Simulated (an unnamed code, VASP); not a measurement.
Tl in VASP and in the unnamed code

The input INCAR:

```
SYSTEM = Tl
PREC     = Accurate       ! precision mode
ENCUT    = 520            ! plane-wave cutoff, eV
EDIFF    = 1E-6           ! SCF threshold, eV
ISMEAR   = 0              ! smearing method
SIGMA    = 0.15           ! smearing width, eV
LREAL    = .FALSE.        ! projectors in reciprocal space
LASPH    = .TRUE.         ! aspherical terms in the spheres
NELM     = 100            ! most SCF steps
ALGO     = Fast           ! electronic algorithm
ISIF     = 2              ! what is computed and relaxed
LWAVE    = .FALSE.        ! write WAVECAR
LCHARG   = .FALSE.        ! write CHGCAR
GGA      = PS             ! functional
NBANDS   = 12             ! bands
```

KPOINTS

```
regular mesh
0
G
  18 18 18
  0 0 0
```

File POSCAR:

```
Tl
1.0
   -2.0380500000      2.0380500000      1.8924750000
    2.0380500000     -2.0380500000      1.8924750000
    2.0380500000      2.0380500000     -1.8924750000
Tl
1
Direct
    0.0000000000      0.0000000000      0.0000000000
```

Input for the unnamed code:

```yaml
crystal:
  lattice:
    - [-2.03805, 2.03805, 1.892475]
    - [2.03805, -2.03805, 1.892475]
    - [2.03805, 2.03805, -1.892475]
  atoms:
    - { symbol: Tl, position: [0.0, 0.0, 0.0] }
basis:
  ecutwfc: 420
kpoints:
  mp_grid: { grid: [18, 18, 18] }
hamiltonian:
  xc: pbesol
scf:
  occupations: { method: gaussian, width: 0.15 }
output:
  forces: true
  stress: true
  eigenvalues: true
```

Change from the starting cell: strain +0.050 along x and y, -0.025 along z, atoms carried along.

Alike in both runs: task single point; functional PBEsol; k mesh 18 × 18 × 18; occupations gaussian, width 0.15 eV; no spin polarisation.

|  | VASP | unnamed code |
| --- | --- | --- |
| version | VASP 6.6.1 | unnamed code |
| potentials or method | VASP PAW PBE potentials, release 64 (Tl_d) | scalar-relativistic, plane waves, PAW |
| plane-wave cutoff (eV) | 520 | 420 |
| valence electrons in the cell | 13 | 13 |

|  | VASP | unnamed code | unnamed code less VASP |
| --- | --- | --- | --- |
| gap on the k mesh at the Fermi level (eV) | none | none | - |
| pressure (GPa) | -2.7 | -2.7 | +0.05 |
| traceless stress, the component that is largest in VASP (GPa) | 0.32 | 0.32 | -0.001 |

VASP's potentials were made for PBE, not for PBEsol. A gap of «none» marks a metal or a gap that the smearing closes. The functional is the same, so the differences come from potentials, cutoffs and numerics.

Neither program's run includes spin-orbit coupling.

Run times:

- unnamed code: 5.8 s of wall time on 1 thread of an Arm Neoverse V2, started by `dft run input.yaml --threads 1 --pin off --max-ram 2560MiB --backend cpu --events-out ev --progress --plain --runs-dir out`.

Each run was timed once on a shared host, so it is rough. A run may also have computed things that aren't shown. The unnamed code was a development build.
